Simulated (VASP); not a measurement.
# Au (P6_3/mmc) in VASP: a series of runs

The runs below take Au through single point, with PBEsol.

Program: VASP 6.6.1. These are calculated values, not measurements. Logs are shortened: lines on timing, memory, paths and dates and some standing lists are left out, and cuts for length are marked.

### 1 The cell of the first run

It takes space group P6_3/mmc (No. 194, hexagonal). The conventional cell has a = 2.919 Å, b = 2.919 Å, c = 9.278 Å, α = 90.00°, β = 90.00°, γ = 120.00°. Au (site symmetry -3m) has 12 Au at 2.87 to 2.92 Å within 3.8 Å. Au (site symmetry -6m2) has 12 Au at 2.87 to 2.92 Å within 3.8 Å.

This isn't the form of Au at room conditions, which is fcc.

### 2 Single point, PBEsol

File INCAR:

```
ALGO = Normal ; EDIFF = 1E-6
ENCUT = 500 ; GGA = PS
GGA_COMPAT = F ; ISIF = 2
ISMEAR = 0 ; LASPH = T
LCHARG = T ; LELF = T
LREAL = F ; LVHAR = T
LWAVE = F ; NBANDS = 30
NELM = 120 ; PREC = Accurate
SIGMA = 0.1
```

File KPOINTS:

```
k-points
0
Gamma
  6 6 2
```

File POSCAR:

```
Au
1.0
    2.9189441349      0.0000000000      0.0000000000
   -1.4594720675      2.5278797731      0.0000000000
    0.0000000000      0.0000000000      9.2783668474
Au
4
Direct
    0.0000000000      0.0000000000      0.0000000000
    0.0000000000      0.0000000000      0.5000000000
    0.3333333333      0.6666666667      0.7500000000
    0.6666666667      0.3333333333      0.2500000000
```

Potentials or basis: VASP PAW PBE potentials, release 64 (Au).

Command:

```console
> cat potpaw_PBE.64/Au/POTCAR > POTCAR
> mpirun -np 1 vasp_std > vasp.out
```

OUTCAR:

```text
EDIFF = 1E-6
   ENCUT = 500
   GGA = PS
   ISIF = 2
   ISMEAR = 0
   LASPH = T
   LREAL = F
   NELM = 120
   PREC = Accurate

 ion  position               nearest neighbor table
   1  0.000  0.000  0.000-   3 2.87   4 2.87   4 2.87   3 2.87   4 2.87   3 2.87
   2  0.000  0.000  0.500-   3 2.87   4 2.87   4 2.87   3 2.87   4 2.87   3 2.87
   3  0.333  0.667  0.750-   1 2.87   2 2.87   1 2.87   2 2.87   1 2.87   2 2.87
   4  0.667  0.333  0.250-   1 2.87   2 2.87   1 2.87   2 2.87   1 2.87   2 2.87

  LATTYP: Found a hexagonal cell.
 ALAT       =     2.9189441349
 C/A-ratio  =     3.1786722933

  Lattice vectors:

 A1 = (   2.9189441349,   0.0000000000,   0.0000000000)
 A2 = (  -1.4594720675,   2.5278797731,   0.0000000000)
 A3 = (   0.0000000000,   0.0000000000,   9.2783668474)

Analysis of symmetry for initial positions (statically):
=====================================================================
 Subroutine PRICEL returns:
 Original cell was already a primitive cell.

 Routine SETGRP: Setting up the symmetry group for a
 hexagonal supercell.

 Subroutine GETGRP returns: Found 24 space group operations
 (whereof 12 operations were pure point group operations)
 out of a pool of 24 trial point group operations.

The static configuration has the point symmetry D_3d.
 The point group associated with its full space group is D_6h.

Analysis of symmetry for dynamics (positions and initial velocities):
=====================================================================
 Subroutine PRICEL returns:
 Original cell was already a primitive cell.

 Routine SETGRP: Setting up the symmetry group for a
 hexagonal supercell.

 Subroutine GETGRP returns: Found 24 space group operations
 (whereof 12 operations were pure point group operations)
 out of a pool of 24 trial point group operations.

The dynamic configuration has the point symmetry D_3d.
 The point group associated with its full space group is D_6h.

 Subroutine INISYM returns: Found 24 space group operations
 (whereof 12 operations are pure point group operations),
 and found     1 'primitive' translations

----------------------------------------------------------------------------------------

                                     Primitive cell

[... 79 lines left out ...]
   LSORBIT =      F    spin-orbit coupling
   LASPH  =      T    aspherical Exc in radial PAW
   ENCUT  =  500.0 eV  36.75 Ry    6.06 a.u.   5.32  5.32 16.92*2*pi/ulx,y,z
   NELM   =    120;   NELMIN=  2; NELMDL= -5     # of ELM steps
   EDIFF  = 0.1E-05   stopping-criterion for ELM
   LREAL  =      F    real-space projection
   EDIFFG = 0.1E-04   stopping-criterion for IOM
   NSW    =      0    number of steps for IOM
   IBRION =     -1    ionic relax: 0-MD 1-quasi-New 2-CG
   NFREE  =      0    steps in history (QN), initial steepest desc. (CG)
   ISIF   =      2    stress and relaxation
   ISYM   =      2    0-nonsym 1-usesym 2-fastsym
   POTIM  = 0.5000    time-step for ionic-motion
   TEBEG  =    0.0;   TEEND  =   0.0 temperature during run
   PSTRESS=    0.0 pullay stress
   NELECT =      44.0000    total number of electrons
   NUPDOWN=      -1.0000    fix difference up-down
   EMIN   =  10.00;   EMAX   =-10.00  energy-range for DOS
   EFERMI =   0.00;   METHOD = LEGACY
   ISMEAR =     0;   SIGMA  =   0.10  broadening in eV -4-tet -1-fermi 0-gaus
   EFERMI_NEDOS =   21; number of points for ismear=-14 and -15
   IALGO  =     38    algorithm
   IMIX   =      4    mixing-type and parameters
     AMIX     =   0.40;   BMIX     =  1.00
     AMIX_MAG =   1.60;   BMIX_MAG =  1.00
  volume/ion in A,a.u.               =      17.12       115.50
  Fermi-wavevector in a.u.,A,eV,Ry     =   1.412780  2.669767 27.156504  1.995947
  Thomas-Fermi vector in A             =   2.534493
   LORBIT       =      0    0 simple, 1 ext, 2 COOP (PROOUT), +10 PAW based schemes
   GGA     = PS    functional components
   LHFCALC =     F    Hartree Fock is set to
   AEXX    =    0.0000 exact exchange contribution
   IVDW    =     0    specifies the selected vdW correction
   LEPSILON=     F    determine dielectric tensor
   LRPA    =     F    only Hartree local field effects (RPA)
 non-spin polarized calculation
 Gauss-broadening in eV      SIGMA  =   0.10
  energy-cutoff  :      500.00
  volume of cell :       68.46
 maximum number of plane-waves:      1762
 NGX is ok and might be reduce to    24

 number of electron      44.0000008 magnetization

 Free energy of the ion-electron system (eV)
  ---------------------------------------------------
  ext. energy  EPLUGINS =         0.00000000
  ---------------------------------------------------
  free energy    TOTEN  =       -15.57477268 eV

  energy without entropy =      -15.56122352  energy(sigma->0) =      -15.56799810

 E-fermi :   9.0183     XC(G=0): -12.8570

 val. band max:        8.9608461696   @ k =   0.3333   0.1667   0.5000
 cond. band min:       9.3536451576   @ k =   0.5000   0.0000   0.5000
 fundamental gap:      0.3927989880
 Fermi energy:         9.0183285530

 k-point     1 :       0.0000    0.0000    0.0000
  band No.  band energies     occupation
      1      -0.6697      2.00000
      2       1.2184      2.00000
      3       1.2460      2.00000
      4       1.9810      2.00000
      5       4.4687      2.00000
      6       4.4687      2.00000
[... 451 lines left out ...]
     29      16.7711      0.00000
     30      16.7711      0.00000

------------------------ aborting loop because EDIFF is reached ----------------------------------------

  FORCE on cell =-STRESS in cart. coord.  units (eV):
  Direction    XX          YY          ZZ          XY          YZ          ZX
  --------------------------------------------------------------------------------------
  -------------------------------------------------------------------------------------
  Total       -0.1422984     -0.1422984     -0.2052580      0.0000000     -0.0000000     -0.0000000
  in kB       -3.3300975     -3.3300975     -4.8034910      0.0000000     -0.0000000     -0.0000000
  external PRESSURE =      -3.8212286 kB  Pullay stress =       0.0000000 kB

 VOLUME and BASIS-vectors are now :
 -----------------------------------------------------------------------------
  energy-cutoff  :      500.00
  volume of cell :       68.46
      direct lattice vectors                 reciprocal lattice vectors
     2.918944135  0.000000000  0.000000000     0.342589633  0.197794217  0.000000000
    -1.459472067  2.527879773  0.000000000     0.000000000  0.395588434  0.000000000
     0.000000000  0.000000000  9.278366847     0.000000000  0.000000000  0.107777588

 POSITION                                       TOTAL-FORCE (eV/Angst)
 -----------------------------------------------------------------------------------
      0.00000      0.00000      0.00000        -0.000000      0.000000      0.000000
      0.00000      0.00000      4.63918        -0.000000      0.000000      0.000000
     -0.00000      1.68525      6.95878         0.000000     -0.000000      0.000000
      1.45947      0.84263      2.31959         0.000000      0.000000      0.000000
 -----------------------------------------------------------------------------------
    total drift:                                0.000000     -0.000000     -0.000000

  FREE ENERGIE OF THE ION-ELECTRON SYSTEM (eV)
  ---------------------------------------------------
  free  energy   TOTEN  =       -15.5747726819 eV

  energy  without entropy=      -15.5612235217  energy(sigma->0) =      -15.56799810
```

OSZICAR:

```text
N       E                     dE             d eps       ncg     rms          rms(c)
DAV:   1     0.278361862129E+03    0.27836E+03   -0.22297E+04   848   0.138E+03
DAV:   2    -0.986515418979E+01   -0.28823E+03   -0.27267E+03   882   0.316E+02
DAV:   3    -0.168692957564E+02   -0.70041E+01   -0.68890E+01   992   0.487E+01
DAV:   4    -0.169234082281E+02   -0.54112E-01   -0.53862E-01   900   0.415E+00
DAV:   5    -0.169238320771E+02   -0.42385E-03   -0.42384E-03   972   0.427E-01    0.190E+01
DAV:   6    -0.156679304945E+02    0.12559E+01   -0.28698E+00   876   0.119E+01    0.119E+01
DAV:   7    -0.155868156403E+02    0.81115E-01   -0.31925E-01   930   0.384E+00    0.411E+00
DAV:   8    -0.155748376426E+02    0.11978E-01   -0.32820E-02   888   0.129E+00    0.474E-01
DAV:   9    -0.155747520311E+02    0.85612E-04   -0.38738E-04   960   0.199E-01    0.111E-01
DAV:  10    -0.155747658844E+02   -0.13853E-04   -0.27687E-05   948   0.345E-02    0.276E-02
DAV:  11    -0.155747724577E+02   -0.65733E-05   -0.26857E-06   766   0.153E-02    0.297E-03
DAV:  12    -0.155747726819E+02   -0.22420E-06   -0.38968E-07   510   0.667E-03
   1 F= -.15574773E+02 E0= -.15567998E+02  d E =-.135492E-01
```

stdout:

```text
POSCAR found type information on POSCAR Au
 POSCAR found :  1 types and       4 ions
 scaLAPACK will be used
 -----------------------------------------------------------------------------
|                                                                             |
|                                                                             |
|     You enforced a specific xc type in the INCAR file but a different       |
|     I HOPE YOU KNOW WHAT YOU ARE DOING!                                     |
|                                                                             |
 -----------------------------------------------------------------------------

 LDA part: xc-table for (Slater+PW92), standard interpolation
 POSCAR, INCAR and KPOINTS ok, starting setup
 FFT: planning ... GRIDC
 FFT: planning ... GRID_SOFT
 FFT: planning ... GRID
 WAVECAR not read
 entering main loop
```

Wall time 25 s (1 thread of Intel Xeon 8481C, shared host); peak memory 0.19 GiB.

Results:

| Item | Value |
| --- | --- |
| Free energy | -15.5748 eV |
| Pressure | -0.4 GPa |
| Band gap on the k mesh | zero (bands 22 and 23 overlap by 4.75 eV) |

Stress tensor (GPa, compression positive):
```
-0.33  0.00  0.00
 0.00 -0.33  0.00
 0.00  0.00 -0.48
```

Levels at points of the mesh, in eV from the Fermi level:
```csv
k point,band 18,band 19,band 20,band 21,band 22,band 23,band 24,band 25,band 26,band 27
"(0.00, 0.00, 0.00)",-2.85,-2.85,-2.43,-2.43,-1.80,-1.80,-0.61,3.56,11.79,12.02
"(0.50, 0.00, 0.00)",-1.60,-1.51,-1.49,-0.49,0.35,1.09,1.38,3.65,3.99,6.50
"(0.00, 0.00, 0.50)",-3.06,-2.88,-2.88,-2.09,-2.09,-2.09,-2.09,6.87,6.87,14.29
"(0.50, 0.00, 0.50)",-1.82,-1.61,-1.61,0.34,0.34,1.26,1.26,4.35,4.35,5.76
```

Caveat: the k points lie up to 0.41 Å⁻¹ apart, too coarse for converged energies and pressures of a metal; the PAW data sets were made with another functional, which shifts forces and pressure a little; spin-orbit coupling is left out, which moves the levels of the heavy elements.

### 3 Single point, PBEsol

This run uses another cell than the first one, of 19.41 Å³/atom.

File INCAR:

```
SYSTEM = Au
PREC = Accurate
ENCUT = 500
EDIFF = 1E-6
ISMEAR = 0
SIGMA = 0.1
LREAL = .FALSE.
LASPH = .TRUE.
NELM = 120
ALGO = Normal
ISIF = 2
LWAVE = .FALSE.
LCHARG = .TRUE.
GGA = PS
LELF = .TRUE.
LVHAR = .TRUE.
NBANDS = 30
GGA_COMPAT = .FALSE.
```

File KPOINTS:

```
Automatic mesh
0
G
  6 6 2
  0 0 0
```

File POSCAR:

```
Au
1.0
    3.0294384242      0.0000000000      0.0000000000
   -1.5147192121      2.6235706346      0.0000000000
    0.0000000000      0.0000000000      9.7705368470
Au
4
Direct
    0.0000000000      0.0000000000      0.0000000000
    0.0000000000      0.0000000000      0.5000000000
    0.3333333333      0.6666666667      0.7500000000
    0.6666666667      0.3333333333      0.2500000000
```

Potentials or basis: VASP PAW PBE potentials, release 64 (Au).

Command:

```console
> cat potpaw_PBE.64/Au/POTCAR > POTCAR
> mpirun -np 1 vasp_std > vasp.out
```

It took 33 s on 1 thread of Intel Xeon 8481C, shared host; peak memory 0.19 GiB.

It converged, with:

```yaml
Free_energy: -15.0565 eV
Pressure: -15.2 GPa
Band_gap_on_the_k_mesh: zero (bands 22 and 23 overlap by 4.38 eV)
```

Stress tensor (GPa, compression positive):
```
-14.37   0.00   0.00
  0.00 -14.37   0.00
  0.00   0.00 -16.74
```

Levels at points of the mesh, in eV from the Fermi level:
```tsv
k point	band 19	band 20	band 21	band 22	band 23	band 24	band 25	band 26
(0.00, 0.00, 0.00)	-2.53	-2.24	-2.24	-1.75	-1.75	-0.19	2.72	10.70
(0.50, 0.00, 0.00)	-1.52	-1.49	-0.03	0.76	0.98	1.27	3.06	3.39
(0.00, 0.00, 0.50)	-2.42	-2.42	-1.96	-1.96	-1.96	-1.96	5.94	5.94
(0.50, 0.00, 0.50)	-1.55	-1.55	0.45	0.45	1.20	1.20	3.90	3.90
```

Caveat: the k points lie up to 0.40 Å⁻¹ apart, too coarse for converged energies and pressures of a metal; the PAW data sets were made with another functional, which shifts forces and pressure a little; spin-orbit coupling is left out, which moves the levels of the heavy elements.

The gap in the log of VASP goes by the Fermi energy; the results here count the filled bands.